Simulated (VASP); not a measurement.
A run of VASP 6.6.1 is set up as follows.

Contents of INCAR:

```
SYSTEM = TiTe
PREC = Accurate
ENCUT = 500
EDIFF = 1E-6
ISMEAR = -1
SIGMA = 0.05
LREAL = .False.
LASPH = .True.
NELM = 120
ALGO = Normal
ISIF = 2
LWAVE = .False.
LCHARG = .True.
GGA = PE
LELF = .True.
LVHAR = .True.
NBANDS = 16
GGA_COMPAT = .False.
```

The input KPOINTS:

```
Automatic mesh
0
Gamma
  7 7 7
  0 0 0
```

Contents of POSCAR:

```
TiTe
1.0
    3.6067226332      0.0000000000      0.0000000000
    0.0000000000      3.6067226332      0.0000000000
    0.0000000000      0.0000000000      3.6067226332
Ti Te
1 1
Direct
    0.0000000000      0.0000000000      0.0000000000
    0.5000000000      0.5000000000      0.5000000000
```

Potentials or basis: VASP PAW PBE potentials, release 64 (Ti_sv, Te).

Command:

```bash
$ cat potpaw_PBE.64/Ti_sv/POTCAR potpaw_PBE.64/Te/POTCAR > POTCAR
$ mpirun -np 1 vasp_std > vasp.out
```

Estimate the pressure.

-10.2 GPa.

Estimate the band gap on the k mesh.

zero (bands 9 and 10 overlap by 1.77 eV).

Caveat: the cell stands under tension; spin-orbit coupling is left out, which moves the levels of the heavy elements.

Cost: the PBE single point behind this (2 atoms in its input) took 25 s on one MPI rank of Intel Xeon 8259CL. The host was shared with other jobs, which can slow a run.
